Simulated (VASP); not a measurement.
# CoPtO2 (P1) in VASP: single point with r2SCAN+U

Aim: the single point of CoPtO2 with r2SCAN+U.

Program: VASP 6.6.1. These are calculated values, not measurements. Logs are shortened: lines on timing, memory, paths and dates and some standing lists are left out, and cuts for length are marked.

## 1. The cell of the first run

The typed cell holds 4 atoms: a = 2.843 Å, b = 2.854 Å, c = 6.221 Å, α = 103.29°, β = 103.31°, γ = 60.30°.

## 2. Single point, r2SCAN+U

POSCAR reads:

```
CoPtO2
1.0
    1.4251220000      2.4598010000     -0.0031300000
   -1.4364120000      2.4663190000     -0.0023070000
    0.0020390000     -1.6486150000      5.9990660000
Pt Co O
1 1 2
Direct
    0.8829160000      0.9763090000      0.9834750000
    0.5164760000      0.6051490000      0.5287060000
    0.0274840000      0.1181740000      0.3363050000
    0.9445070000      0.9421360000      0.6827600000
```

INCAR.step1 reads:

```
PREC = Accurate
ENCUT = 520
ISMEAR = 0
SIGMA = 0.0962
LREAL = F
LASPH = T
NELM = 150
LMAXMIX = 4
LDAU = T
LDAUTYPE = 1
LDAUL = -1 2 -1
LDAUU = 0 5.36 0
LDAUJ = 0 0.83 0
NBANDS = 24
GGA = PE
ALGO = Normal
EDIFF = 1E-4
LWAVE = T
LCHARG = F
```

INCAR.step2 reads:

```
PREC = Accurate
ENCUT = 520
EDIFF = 1E-7
ISMEAR = 0
SIGMA = 0.0962
LREAL = F
LASPH = T
NELM = 150
ALGO = Normal
ISIF = 2
LWAVE = F
LCHARG = F
LMAXMIX = 4
LDAU = T
LDAUTYPE = 1
LDAUL = -1 2 -1
LDAUU = 0 5.36 0
LDAUJ = 0 0.83 0
LDAUPRINT = 1
METAGGA = R2SCAN
LMIXTAU = T
NBANDS = 24
ISTART = 1
```

KPOINTS reads:

```
Automatic mesh
0
Gamma
  7 7 3
  0.5 0 0
```

Potentials or basis: VASP PAW PBE potentials, release 64 (Pt, Co, O).

Started as:

```sh
> cat potpaw_PBE.64/Pt/POTCAR potpaw_PBE.64/Co/POTCAR potpaw_PBE.64/O/POTCAR > POTCAR
> cp INCAR.step1 INCAR
> mpirun -np 1 vasp_std > vasp.out
> cp INCAR.step2 INCAR
> mpirun -np 1 vasp_std > vasp.out
```

OUTCAR:

```text
PREC = Accurate
   ENCUT = 520
   EDIFF = 1E-7
   ISMEAR = 0
   LREAL = F
   LASPH = T
   NELM = 150
   ISIF = 2
   METAGGA = R2SCAN
   ISTART = 1

 ion  position               nearest neighbor table
   1  0.883  0.976  0.983-   4 1.89   3 2.12   2 2.93
   2  0.516  0.605  0.529-   4 1.80   3 1.87   4 1.88   3 1.88   4 2.00   3 2.38   1 2.93
   3  0.027  0.118  0.336-   2 1.87   2 1.88   1 2.12   2 2.38
   4  0.945  0.942  0.683-   2 1.80   2 1.88   1 1.89   2 2.00

  LATTYP: Found a triclinic cell.
 ALAT       =     2.8541223109
 B/A-ratio  =     1.0025994789
 C/A-ratio  =     2.1798200973
 COS(alpha) =     0.0006539969
 COS(beta)  =     0.2299270562
 COS(gamma) =     0.5052429989

  Lattice vectors:

 A1 = (   1.4364120000,  -2.4663190000,   0.0023070000)
 A2 = (   2.8615340000,  -0.0065180000,  -0.0008230000)
 A3 = (   0.0020390000,  -1.6486150000,   5.9990660000)

Analysis of symmetry for initial positions (statically):
=====================================================================
 Subroutine PRICEL returns:
 Original cell was already a primitive cell.

 Routine SETGRP: Setting up the symmetry group for a
 triclinic supercell.

 Subroutine GETGRP returns: Found  1 space group operations
 (whereof  1 operations were pure point group operations)
 out of a pool of  2 trial point group operations.

The static configuration has the point symmetry C_1 .

Analysis of symmetry for dynamics (positions and initial velocities):
=====================================================================
 Subroutine PRICEL returns:
 Original cell was already a primitive cell.

 Routine SETGRP: Setting up the symmetry group for a
 triclinic supercell.

 Subroutine GETGRP returns: Found  1 space group operations
 (whereof  1 operations were pure point group operations)
 out of a pool of  2 trial point group operations.

The dynamic configuration has the point symmetry C_1 .

 Subroutine INISYM returns: Found  1 space group operations
 (whereof  1 operations are pure point group operations),
 and found     1 'primitive' translations

[... 138 lines left out ...]
 NGX is ok and might be reduce to    24
   NGX = 11   NGY = 11   NGZ = 23

atom =   2  type =  2  l = 2

 onsite density matrix

spin component  1

  0.8611 -0.0188 -0.0038  0.2386  0.0277
 -0.0188  0.6593  0.0799 -0.0137  0.3049
 -0.0038  0.0799  0.9586  0.0181 -0.0745
  0.2386 -0.0137  0.0181  0.5020 -0.0101
  0.0277  0.3049 -0.0745 -0.0101  0.6909

spin component  2

  0.8611 -0.0188 -0.0038  0.2386  0.0277
 -0.0188  0.6593  0.0799 -0.0137  0.3049
 -0.0038  0.0799  0.9586  0.0181 -0.0745
  0.2386 -0.0137  0.0181  0.5020 -0.0101
  0.0277  0.3049 -0.0745 -0.0101  0.6909

 occupancies and eigenvectors

  o =  0.3466  v = -0.1481 -0.6891  0.1641  0.1906  0.6632  0.0000  0.0000  0.0000  0.0000  0.0000      0.0000  0.0000  0.0000  0.0000  0.0000  0.0000  0.0000  0.0000  0.0000  0.0000
  o =  0.3466  v =  0.0000  0.0000  0.0000  0.0000  0.0000 -0.1481 -0.6891  0.1641  0.1906  0.6632      0.0000  0.0000  0.0000  0.0000  0.0000  0.0000  0.0000  0.0000  0.0000  0.0000
  o =  0.3839  v =  0.4223 -0.1853  0.0735 -0.8739  0.1348  0.0000  0.0000  0.0000  0.0000  0.0000      0.0000  0.0000  0.0000  0.0000  0.0000  0.0000  0.0000  0.0000  0.0000  0.0000
  o =  0.3839  v =  0.0000  0.0000  0.0000  0.0000  0.0000  0.4223 -0.1853  0.0735 -0.8739  0.1348      0.0000  0.0000  0.0000  0.0000  0.0000  0.0000  0.0000  0.0000  0.0000  0.0000
  o =  0.9787  v =  0.0000  0.0000  0.0000  0.0000  0.0000 -0.1933 -0.0782 -0.9569 -0.1341  0.1509      0.0000  0.0000  0.0000  0.0000  0.0000  0.0000  0.0000  0.0000  0.0000  0.0000
  o =  0.9787  v = -0.1933 -0.0782 -0.9569 -0.1341  0.1509  0.0000  0.0000  0.0000  0.0000  0.0000      0.0000  0.0000  0.0000  0.0000  0.0000  0.0000  0.0000  0.0000  0.0000  0.0000
  o =  0.9802  v =  0.0000  0.0000  0.0000  0.0000  0.0000  0.5116  0.5368 -0.0796  0.2235  0.6275      0.0000  0.0000  0.0000  0.0000  0.0000  0.0000  0.0000  0.0000  0.0000  0.0000
  o =  0.9802  v =  0.5116  0.5368 -0.0796  0.2235  0.6275  0.0000  0.0000  0.0000  0.0000  0.0000      0.0000  0.0000  0.0000  0.0000  0.0000  0.0000  0.0000  0.0000  0.0000  0.0000
  o =  0.9827  v =  0.0000  0.0000  0.0000  0.0000  0.0000 -0.7075  0.4433  0.2135 -0.3633  0.3541      0.0000  0.0000  0.0000  0.0000  0.0000  0.0000  0.0000  0.0000  0.0000  0.0000
  o =  0.9827  v = -0.7075  0.4433  0.2135 -0.3633  0.3541  0.0000  0.0000  0.0000  0.0000  0.0000      0.0000  0.0000  0.0000  0.0000  0.0000  0.0000  0.0000  0.0000  0.0000  0.0000

 number of electron      31.0000002 magnetization

 Free energy of the ion-electron system (eV)
  ---------------------------------------------------
  ext. energy  EPLUGINS =         0.00000000
  ---------------------------------------------------
  free energy    TOTEN  =       -76.59345188 eV

  energy without entropy =      -76.59100003  energy(sigma->0) =      -76.59222596

 E-fermi :   8.0454     XC(G=0): -13.3551

 val. band max:        7.9414911430   @ k =   0.5000   0.0000   0.3333
 cond. band min:       8.0753468551   @ k =   0.3571   0.4286  -0.0000
 fundamental gap:      0.1338557122
 Fermi energy:         8.0453795653

 k-point     1 :       0.0714    0.0000   -0.0000
  band No.  band energies     occupation
      1     -14.6479      2.00000
      2     -12.0528      2.00000
      3      -1.9255      2.00000
      4       0.6660      2.00000
      5       1.1141      2.00000
      6       1.7574      2.00000
[... 637 lines left out ...]
     23      20.9020      0.00000
     24      22.1390      0.00000

 [... further k-points ...]
[... 5 lines left out ...]
  --------------------------------------------------------------------------------------
  -------------------------------------------------------------------------------------
  Total        0.5952864     -1.0784274      3.1309882      1.2605721     -2.6270430     -1.8015219
  in kB       22.5638406    -40.8769063    118.6775345     47.7809492    -99.5759075    -68.2852086
  external PRESSURE =      33.4548229 kB  Pullay stress =       0.0000000 kB

 VOLUME and BASIS-vectors are now :
 -----------------------------------------------------------------------------
  energy-cutoff  :      520.00
  volume of cell :       42.27
      direct lattice vectors                 reciprocal lattice vectors
     1.425122000  2.459801000 -0.003130000     0.349943349  0.203863247  0.055905115
    -1.436412000  2.466319000 -0.002307000    -0.348986180  0.202261171  0.055702402
     0.002039000 -1.648615000  5.999066000     0.000048376  0.000184147  0.166743204

 POSITION                                       TOTAL-FORCE (eV/Angst)
 -----------------------------------------------------------------------------------
     -0.14211      2.95832      5.89492         0.523449      1.755684      4.346912
     -0.13212      1.89129      3.16873         2.008045     -1.697263     -2.877623
     -0.12989     -0.19538      2.01716        -0.136425      1.394774      0.226842
     -0.00587      3.52130      4.09079        -2.395068     -1.453195     -1.696131
 -----------------------------------------------------------------------------------
    total drift:                                0.000228      0.001098      0.000095

  FREE ENERGIE OF THE ION-ELECTRON SYSTEM (eV)
  ---------------------------------------------------
  free  energy   TOTEN  =       -76.5934518798 eV

  energy  without entropy=      -76.5910000337  energy(sigma->0) =      -76.59222596
```

OUTCAR.step1:

```text
PREC = Accurate
   ENCUT = 520
   ISMEAR = 0
   LREAL = F
[... 886 lines left out ...]
     -0.14211      2.95832      5.89492         0.508057      1.657209      4.253507
     -0.13212      1.89129      3.16873         1.954800     -1.739825     -2.634502
     -0.12989     -0.19538      2.01716        -0.172775      1.356812     -0.041753
     -0.00587      3.52130      4.09079        -2.290083     -1.274197     -1.577252
 -----------------------------------------------------------------------------------
    total drift:                               -0.000445      0.000658      0.005098

  FREE ENERGIE OF THE ION-ELECTRON SYSTEM (eV)
  ---------------------------------------------------
  free  energy   TOTEN  =       -22.0197496675 eV

  energy  without entropy=      -22.0163687763  energy(sigma->0) =      -22.01805922
```

OSZICAR.step1:

```text
N       E                     dE             d eps       ncg     rms          rms(c)
DAV:   1     0.237619893691E+03    0.23762E+03   -0.14968E+04  3560   0.142E+03
DAV:   2    -0.739601932343E+01   -0.24502E+03   -0.22100E+03  3840   0.338E+02
DAV:   3    -0.248639579168E+02   -0.17468E+02   -0.16965E+02  4248   0.102E+02
DAV:   4    -0.250957344449E+02   -0.23178E+00   -0.23160E+00  4072   0.121E+01
DAV:   5    -0.251004838694E+02   -0.47494E-02   -0.47493E-02  4528   0.173E+00    0.281E+01
DAV:   6    -0.243117831704E+02    0.78870E+00   -0.21589E+01  4784   0.850E+01    0.236E+01
DAV:   7    -0.241133701669E+02    0.19841E+00   -0.24136E+01  4600   0.131E+02    0.242E+01
DAV:   8    -0.219461200260E+02    0.21673E+01   -0.15324E+01  5344   0.367E+01    0.805E+00
DAV:   9    -0.219611336656E+02   -0.15014E-01   -0.72852E-01  5672   0.140E+01    0.416E+00
DAV:  10    -0.219689664193E+02   -0.78328E-02   -0.28592E-01  4768   0.102E+01    0.217E+00
DAV:  11    -0.220190213577E+02   -0.50055E-01   -0.12921E-01  5504   0.694E+00    0.773E-01
DAV:  12    -0.220201420340E+02   -0.11207E-02   -0.24162E-02  5544   0.179E+00    0.328E-01
DAV:  13    -0.220197090634E+02    0.43297E-03   -0.36120E-03  5200   0.102E+00    0.115E-01
DAV:  14    -0.220197496675E+02   -0.40604E-04   -0.46504E-04  4104   0.202E-01
   1 F= -.22019750E+02 E0= -.22018059E+02  d E =-.338089E-02
```

Wall time 8 min (1 thread of AMD EPYC 7R43 (Zen 3), shared host); peak memory 0.19 GiB.

What came out:

```yaml
Free_energy: -76.5935 eV
Pressure: 3.3 GPa
Largest_force: 4.717 eV/Å
```

Forces in eV/Å, atoms in the order of the input:
```
Pt   0.523  1.756  4.347
Co   2.008 -1.697 -2.878
O   -0.136  1.395  0.227
O   -2.395 -1.453 -1.696
```

Levels at points of the mesh, in eV from the Fermi level:
```csv
k point,band 13,band 14,band 15,band 16,band 17,band 18
"(0.50, 0.00, 0.00)",-2.16,-1.28,-0.11,0.57,1.21,1.69
```

Eigenvalues of the final occupation matrices:
| site | spin | trace | eigenvalues |
| --- | --- | --- | --- |
| site 2 d | 1 | 3.67 | 0.35 0.38 0.98 0.98 0.98 |
| site 2 d | 2 | 3.67 | 0.35 0.38 0.98 0.98 0.98 |

Caveat: the k points lie up to 0.37 Å⁻¹ apart; the PAW data sets were made with another functional, which shifts forces and pressure a little; spin-orbit coupling is left out, which moves the levels of the heavy elements; an odd number of electrons without spin polarisation forces a metal; a magnetic or distorted state may lie lower; the run has no spin polarisation; U without spin polarisation on a metal has little footing. Spin polarisation is off, so any magnetic state and its effect on volume and gap are missing.
